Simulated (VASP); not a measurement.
# Cd2SeS (Pmn2_1) in VASP: single point with PBE

Aim: the single point of Cd2SeS with PBE.

Everything below comes from runs of VASP 6.6.1. Logs are shortened: lines on timing, memory, paths and dates and some standing lists are left out, and cuts for length are marked.

## (1) The cell of the first run

Symmetry: Pmn2_1, No. 31, orthorhombic system. Conventional cell: a = 4.191 Å, b = 8.605 Å, c = 5.927 Å, α = 90.00°, β = 90.00°, γ = 90.00°. Within 3.4 Å of Cd (site symmetry m) lie 3 S at 2.54 Å and 1 Se at 2.65 Å. Cd (site symmetry m) has 1 S at 2.54 Å and 3 Se at 2.63 to 2.65 Å within 3.3 Å. Within 3.3 Å of S (site symmetry m) lie 4 Cd at 2.54 Å. Within 3.5 Å of Se (site symmetry m) lie 4 Cd at 2.63 to 2.65 Å.

## (2) Single point, PBE

Contents of INCAR:

```
PREC     = Accurate       # precision mode
ENCUT    = 400            # plane-wave cutoff, eV
EDIFF    = 1E-6           # SCF threshold, eV
ISMEAR   = 0              # smearing method
SIGMA    = 0.03           # smearing width, eV
LREAL    = F              # projectors in reciprocal space
LASPH    = T              # aspherical terms in the spheres
NELM     = 120            # most SCF steps
ALGO     = Normal         # electronic algorithm
ISIF     = 2              # what is computed and relaxed
LWAVE    = F              # write WAVECAR
LCHARG   = F              # write CHGCAR
GGA      = PE             # functional
NBANDS   = 46             # bands
GGA_COMPAT= F
```

Contents of KPOINTS:

```
Automatic mesh
0
Gamma
  6 4 4
```

Contents of POSCAR:

```
Cd2SeS
1.0
    4.1909898961      0.0000000000      0.0000000000
    0.0000000000      5.9269547539      0.0000000000
    0.0000000000      0.0000000000      8.6050245932
Cd S Se
4 2 2
Direct
    0.0000000000      0.0085322763      0.0040746824
    0.5000000000      0.5085322763      0.2394509279
    0.0000000000      0.9853332668      0.4878911366
    0.5000000000      0.4853332668      0.7556344737
    0.5000000000      0.2516634708      0.0025606390
    0.0000000000      0.7516634708      0.2409649713
    0.5000000000      0.2544709861      0.4924602688
    0.0000000000      0.7544709861      0.7510653415
```

Potentials or basis: VASP PAW PBE potentials, release 64 (Cd, S, Se).

Command:

```
cat potpaw_PBE.64/Cd/POTCAR potpaw_PBE.64/S/POTCAR potpaw_PBE.64/Se/POTCAR > POTCAR
mpirun -np 1 vasp_std > vasp.out
```

OUTCAR:

```text
PREC = Accurate
   ENCUT = 400
   EDIFF = 1E-6
   ISMEAR = 0
   LREAL = F
   LASPH = T
   NELM = 120
   ISIF = 2
   GGA = PE

 ion  position               nearest neighbor table
   1  0.000  0.009  0.004-   5 2.54   5 2.54   6 2.54   8 2.65
   2  0.500  0.509  0.239-   6 2.54   6 2.54   5 2.54   7 2.65
   3  0.000  0.985  0.488-   6 2.54   7 2.63   7 2.63   8 2.65
   4  0.500  0.485  0.756-   5 2.54   8 2.63   8 2.63   7 2.65
   5  0.500  0.252  0.003-   4 2.54   1 2.54   1 2.54   2 2.54
   6  0.000  0.752  0.241-   3 2.54   2 2.54   2 2.54   1 2.54
   7  0.500  0.254  0.492-   3 2.63   3 2.63   4 2.65   2 2.65
   8  0.000  0.754  0.751-   4 2.63   4 2.63   3 2.65   1 2.65

  LATTYP: Found a simple orthorhombic cell.
 ALAT       =     4.1909898961
 B/A-ratio  =     1.4142135631
 C/A-ratio  =     2.0532200761

  Lattice vectors:

 A1 = (   4.1909898961,   0.0000000000,   0.0000000000)
 A2 = (   0.0000000000,   5.9269547539,   0.0000000000)
 A3 = (   0.0000000000,   0.0000000000,   8.6050245932)

Analysis of symmetry for initial positions (statically):
=====================================================================
 Subroutine PRICEL returns:
 Original cell was already a primitive cell.

 Routine SETGRP: Setting up the symmetry group for a
 simple orthorhombic supercell.

 Subroutine GETGRP returns: Found  4 space group operations
 (whereof  2 operations were pure point group operations)
 out of a pool of  8 trial point group operations.

The static configuration has the point symmetry C_1h.
 The point group associated with its full space group is C_2v.

Analysis of symmetry for dynamics (positions and initial velocities):
=====================================================================
 Subroutine PRICEL returns:
 Original cell was already a primitive cell.

 Routine SETGRP: Setting up the symmetry group for a
 simple orthorhombic supercell.

 Subroutine GETGRP returns: Found  4 space group operations
 (whereof  2 operations were pure point group operations)
 out of a pool of  8 trial point group operations.

The dynamic configuration has the point symmetry C_1h.
 The point group associated with its full space group is C_2v.

 Subroutine INISYM returns: Found  4 space group operations
 (whereof  2 operations are pure point group operations),
 and found     1 'primitive' translations

----------------------------------------------------------------------------------------

                                     Primitive cell

  volume of cell :     213.7472

  direct lattice vectors                    reciprocal lattice vectors
     4.190989896  0.000000000  0.000000000     0.238607113  0.000000000  0.000000000
     0.000000000  5.926954754  0.000000000     0.000000000  0.168720708  0.000000000
     0.000000000  0.000000000  8.605024593     0.000000000  0.000000000  0.116211173

  length of vectors
     4.190989896  5.926954754  8.605024593     0.238607113  0.168720708  0.116211173

  position of ions in fractional coordinates (direct lattice)
     0.000000000  0.008532276  0.004074682
     0.500000000  0.508532276  0.239450928
     0.000000000  0.985333267  0.487891137
     0.500000000  0.485333267  0.755634474
     0.500000000  0.251663471  0.002560639
     0.000000000  0.751663471  0.240964971
     0.500000000  0.254470986  0.492460269
     0.000000000  0.754470986  0.751065342

  ion indices of the primitive-cell ions
   primitive index   ion index
                 1           1
                 2           2
                 3           3
                 4           4
                 5           5
                 6           6
                 7           7
                 8           8

----------------------------------------------------------------------------------------

 KPOINTS: Automatic mesh

Automatic generation of k-mesh.
 Grid dimensions read from file:
 generate k-points for:    6    4    4

 Generating k-lattice:

  Cartesian coordinates                     Fractional coordinates (reciprocal lattice)
     0.039767852  0.000000000  0.000000000     0.166666667  0.000000000  0.000000000
     0.000000000  0.042180177  0.000000000     0.000000000  0.250000000  0.000000000
     0.000000000  0.000000000  0.029052793     0.000000000  0.000000000  0.250000000

  Length of vectors
     0.039767852  0.042180177  0.029052793

  Shift w.r.t. Gamma in fractional coordinates (k-lattice)
     0.000000000  0.000000000  0.000000000

 Subroutine IBZKPT returns following result:
 ===========================================

 Found     36 irreducible k-points:

 Following reciprocal coordinates:
            Coordinates               Weight
  0.000000  0.000000  0.000000      1.000000
  0.166667  0.000000  0.000000      2.000000
  0.333333  0.000000  0.000000      2.000000
  0.500000  0.000000  0.000000      1.000000
  0.000000  0.250000  0.000000      2.000000
  0.166667  0.250000  0.000000      4.000000
[... 16 lines left out ...]
  0.333333  0.500000  0.250000      4.000000
  0.500000  0.500000  0.250000      2.000000
 [... further k-points ...]
   k-points           NKPTS =     36   k-points in BZ     NKDIM =     36   number of bands    NBANDS=     46
   number of dos      NEDOS =    301   number of ions     NIONS =      8
   total plane-waves  NPLWV =  62720
   dimension x,y,z NGX =    28 NGY =   40 NGZ =   56
   dimension x,y,z NGXF=    56 NGYF=   80 NGZF=  112
   ions per type =               4   2   2
   NGX,Y,Z   is equivalent  to a cutoff of  11.11, 11.22, 10.82 a.u.
   NGXF,Y,Z  is equivalent  to a cutoff of  22.21, 22.44, 21.64 a.u.
 SYSTEM =  unknown system
   PREC   = accura    normal or accurate (medium, high low for compatibility)
   ISTART =      0    job   : 0-new  1-cont  2-samecut
   ICHARG =      2    charge: 1-file 2-atom 10-const
   ISPIN  =      1    spin polarized calculation?
   LNONCOLLINEAR =      F non collinear calculations
   LSORBIT =      F    spin-orbit coupling
   LASPH  =      T    aspherical Exc in radial PAW
   ENCUT  =  400.0 eV  29.40 Ry    5.42 a.u.   6.83  9.67 14.03*2*pi/ulx,y,z
   NELM   =    120;   NELMIN=  2; NELMDL= -5     # of ELM steps
   EDIFF  = 0.1E-05   stopping-criterion for ELM
   LREAL  =      F    real-space projection
   EDIFFG = 0.1E-04   stopping-criterion for IOM
   NSW    =      0    number of steps for IOM
   IBRION =     -1    ionic relax: 0-MD 1-quasi-New 2-CG
   NFREE  =      0    steps in history (QN), initial steepest desc. (CG)
   ISIF   =      2    stress and relaxation
   ISYM   =      2    0-nonsym 1-usesym 2-fastsym
   POTIM  = 0.5000    time-step for ionic-motion
   TEBEG  =    0.0;   TEEND  =   0.0 temperature during run
   PSTRESS=    0.0 pullay stress
   NELECT =      72.0000    total number of electrons
   NUPDOWN=      -1.0000    fix difference up-down
   EMIN   =  10.00;   EMAX   =-10.00  energy-range for DOS
   EFERMI =   0.00;   METHOD = LEGACY
   ISMEAR =     0;   SIGMA  =   0.03  broadening in eV -4-tet -1-fermi 0-gaus
   EFERMI_NEDOS =   21; number of points for ismear=-14 and -15
   IALGO  =     38    algorithm
   IMIX   =      4    mixing-type and parameters
     AMIX     =   0.40;   BMIX     =  1.00
     AMIX_MAG =   1.60;   BMIX_MAG =  1.00
  volume/ion in A,a.u.               =      26.72       180.30
  Fermi-wavevector in a.u.,A,eV,Ry     =   1.139075  2.152539 17.653440  1.297491
  Thomas-Fermi vector in A             =   2.275779
   LORBIT       =      0    0 simple, 1 ext, 2 COOP (PROOUT), +10 PAW based schemes
   GGA     = PE    functional components
   LHFCALC =     F    Hartree Fock is set to
   AEXX    =    0.0000 exact exchange contribution
   IVDW    =     0    specifies the selected vdW correction
   LEPSILON=     F    determine dielectric tensor
   LRPA    =     F    only Hartree local field effects (RPA)
 non-spin polarized calculation
 Gauss-broadening in eV      SIGMA  =   0.03
  energy-cutoff  :      400.00
  volume of cell :      213.75
 maximum number of plane-waves:      3912
 NGX is ok and might be reduce to    28
   NGX = 13   NGY = 19   NGZ = 29

 number of electron      72.0000037 magnetization

 Free energy of the ion-electron system (eV)
  ---------------------------------------------------
  ext. energy  EPLUGINS =         0.00000000
  ---------------------------------------------------
  free energy    TOTEN  =       -23.16384351 eV

  energy without entropy =      -23.16384351  energy(sigma->0) =      -23.16384351

 E-fermi :   1.3122     XC(G=0):  -8.9714

 val. band max:        1.1675906202   @ k =   0.0000   0.0000   0.0000
 cond. band min:       1.8672489953   @ k =   0.0000   0.0000   0.0000
 fundamental gap:      0.6996583751
 Fermi energy:         1.3121809793

 k-point     1 :       0.0000    0.0000    0.0000
  band No.  band energies     occupation
      1     -11.3843      2.00000
      2     -11.0036      2.00000
      3     -11.0027      2.00000
      4     -10.8686      2.00000
      5      -6.7798      2.00000
      6      -6.7751      2.00000
[... 38 lines left out ...]
     45       7.2840      0.00000
     46       7.4189      0.00000

 k-point     2 :       0.1667    0.0000    0.0000
  band No.  band energies     occupation
      1     -11.3160      2.00000
      2     -10.9708      2.00000
      3     -10.9704      2.00000
      4     -10.8690      2.00000
      5      -6.7555      2.00000
      6      -6.7360      2.00000
[... 38 lines left out ...]
     45       7.3323      0.00000
     46       7.5484      0.00000

 k-point     3 :       0.3333    0.0000    0.0000
  band No.  band energies     occupation
      1     -11.1535      2.00000
      2     -10.9182      2.00000
      3     -10.9029      2.00000
      4     -10.8815      2.00000
      5      -6.7043      2.00000
      6      -6.6742      2.00000
[... 38 lines left out ...]
     45       7.6523      0.00000
     46       7.7890      0.00000

 k-point     4 :       0.5000    0.0000    0.0000
  band No.  band energies     occupation
      1     -10.9927      2.00000
      2     -10.9927      2.00000
      3     -10.8668      2.00000
      4     -10.8668      2.00000
      5      -6.6398      2.00000
      6      -6.6398      2.00000
[... 920 lines left out ...]
     45       7.6261      0.00000
     46       7.6261      0.00000

 k-point    23 :       0.3333    0.5000    0.2500
  band No.  band energies     occupation
      1     -11.0077      2.00000
      2     -11.0077      2.00000
      3     -10.9167      2.00000
      4     -10.9167      2.00000
      5      -6.6661      2.00000
      6      -6.6661      2.00000
[... 38 lines left out ...]
     45       7.6852      0.00000
     46       7.6852      0.00000

 k-point    24 :       0.5000    0.5000    0.2500
  band No.  band energies     occupation
      1     -10.9741      2.00000
      2     -10.9741      2.00000
      3     -10.8837      2.00000
      4     -10.8837      2.00000
      5      -6.6650      2.00000
      6      -6.6650      2.00000
[... 38 lines left out ...]
     45       7.8217      0.00000
     46       7.8220      0.00000

 [... further k-points ...]
[... 5 lines left out ...]
  --------------------------------------------------------------------------------------
  -------------------------------------------------------------------------------------
  Total        3.4149825      2.8812624      1.8927291      0.0000000      0.0000000      0.0000000
  in kB       25.5975692     21.5969816     14.1872655      0.0000000      0.0000000      0.0000000
  external PRESSURE =      20.4606054 kB  Pullay stress =       0.0000000 kB

 VOLUME and BASIS-vectors are now :
 -----------------------------------------------------------------------------
  energy-cutoff  :      400.00
  volume of cell :      213.75
      direct lattice vectors                 reciprocal lattice vectors
     4.190989896  0.000000000  0.000000000     0.238607113  0.000000000  0.000000000
     0.000000000  5.926954754  0.000000000     0.000000000  0.168720708  0.000000000
     0.000000000  0.000000000  8.605024593     0.000000000  0.000000000  0.116211173

 POSITION                                       TOTAL-FORCE (eV/Angst)
 -----------------------------------------------------------------------------------
      0.00000      0.05057      0.03506         0.000000      0.001693      0.000953
      2.09549      3.01405      2.06048         0.000000      0.001693     -0.000953
      0.00000      5.84003      4.19832         0.000000     -0.006840      0.008092
      2.09549      2.87655      6.50225         0.000000     -0.006840     -0.008092
      2.09549      1.49160      0.02203         0.000000     -0.000926      0.000145
      0.00000      4.45508      2.07351         0.000000     -0.000926     -0.000145
      2.09549      1.50824      4.23763         0.000000      0.006073      0.002007
      0.00000      4.47172      6.46294         0.000000      0.006073     -0.002007
 -----------------------------------------------------------------------------------
    total drift:                                0.000000      0.003341     -0.000287

  FREE ENERGIE OF THE ION-ELECTRON SYSTEM (eV)
  ---------------------------------------------------
  free  energy   TOTEN  =       -23.1638435068 eV

  energy  without entropy=      -23.1638435068  energy(sigma->0) =      -23.16384351
```

Wall time 5.1 min (1 thread of Oxide Virtual Turin-like, shared host); peak memory 0.32 GiB.

Results:

```
Free energy            : -23.1638 eV
Pressure               : 2.0 GPa
Largest force          : 0.011 eV/Å
Band gap on the k mesh : 0.70 eV
```

Forces in eV/Å, atoms in the order of the input:
```
Cd   0.000  0.002  0.001
Cd   0.000  0.002 -0.001
Cd   0.000 -0.007  0.008
Cd   0.000 -0.007 -0.008
S    0.000 -0.001  0.000
S    0.000 -0.001  0.000
Se   0.000  0.006  0.002
Se   0.000  0.006 -0.002
```

Stress tensor (GPa, compression positive):
```
2.56 0.00 0.00
0.00 2.16 0.00
0.00 0.00 1.42
```

Caveat: semilocal functionals underestimate gaps, and a narrow one can read as zero.
